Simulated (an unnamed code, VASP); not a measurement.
B3N2: VASP beside the unnamed code

Contents of INCAR:

```
SYSTEM = B3N2
ALGO = Normal
EDIFF = 1E-7
EDIFFG = -0.04
ENCUT = 1330
GGA = PE
GGA_COMPAT = .False.
IBRION = 2
ISIF = 3
ISMEAR = 0
LASPH = .True.
LCHARG = .False.
LREAL = .False.
LWAVE = .False.
NELM = 120
NELMIN = 4
NSW = 90
PREC = Accurate
SIGMA = 0.1
```

The input KPOINTS:

```
k-points
0
Gamma
  6 6 6
  0 0 0
```

The input POSCAR:

```
B3N2
1.0
    2.3941797400      1.3822803200      1.9333846200
   -2.3941797400      1.3822803200      1.9333846200
    0.0000000000     -2.7645606400      1.9333846200
B N
3 2
Direct
    0.0000000000      0.2500000000      0.7500000000
    0.7500000000      0.0000000000      0.2500000000
    0.2500000000      0.7500000000      0.0000000000
    0.2599999900      0.2599999900      0.2599999900
    0.7400000100      0.7400000100      0.7400000100
```

Input for the unnamed code:

```yaml
crystal:
  lattice:
    - [2.39417974, 1.38228032, 1.93338462]
    - [-2.39417974, 1.38228032, 1.93338462]
    - [0.0, -2.76456064, 1.93338462]
  atoms:
    - { symbol: B, position: [0.0, 0.25, 0.75] }
    - { symbol: B, position: [0.75, 0.0, 0.25] }
    - { symbol: B, position: [0.25, 0.75, 0.0] }
    - { symbol: "N", position: [0.25999999, 0.25999999, 0.25999999] }
    - { symbol: "N", position: [0.74000001, 0.74000001, 0.74000001] }
basis:
  ecutwfc: 420
kpoints:
  mp_grid: { grid: [6, 6, 6] }
hamiltonian:
  xc: pbe
scf:
  occupations: { method: gaussian, width: 0.1 }
  lower_state_search: "off"
output:
  forces: true
  stress: true
  eigenvalues: true
relax:
  adjacent_minimum: "off"
  f_tol: 0.04
  max_steps: 70
  cell: { stress_tol: 0.4 }
```

Change from the starting cell: species swapped into the Ni3Se2 type (R32, No. 155).

Alike in both runs: task relaxation of cell and atoms; functional PBE; k mesh 6 × 6 × 6; occupations gaussian, width 0.1 eV; no spin polarisation.

|  | VASP | unnamed code |
| --- | --- | --- |
| version | VASP 6.6.1 | unnamed code |
| potentials or method | VASP PAW PBE potentials, release 64 (B_h, N_h) | scalar-relativistic, plane waves, PAW |
| plane-wave cutoff (eV) | 1330 | 420 |
| valence electrons in the cell | 19 | 19 |

|  | VASP | unnamed code | unnamed code less VASP |
| --- | --- | --- | --- |
| gap on the k mesh at the Fermi level, each at its own relaxed structure (eV) | none | none | - |
| relaxed volume (Å³/atom) | 8.37 | 10.68 | +2.316 |
| relaxed length of the cell vector where the two differ most in proportion (Å) | 3.835 | 4.539 | +0.7038 |

A gap of «none» marks a metal or a gap that the smearing closes. One of these differences is far larger than is usual between the two programs; its cause wasn't traced.

Time and hardware:

- unnamed code: 182 s of wall time on 1 thread of an Intel Xeon at 2.5 GHz (Skylake/Cascade Lake), started by `dft run input.yaml --threads 1 --pin off --max-ram 2560MiB --backend cpu --events-out ev --progress --plain --runs-dir out`.

Each run was timed once on a host shared with other jobs, which can slow it. The unnamed code's time covers its whole relaxation, of 34 steps. The unnamed code was a development build.
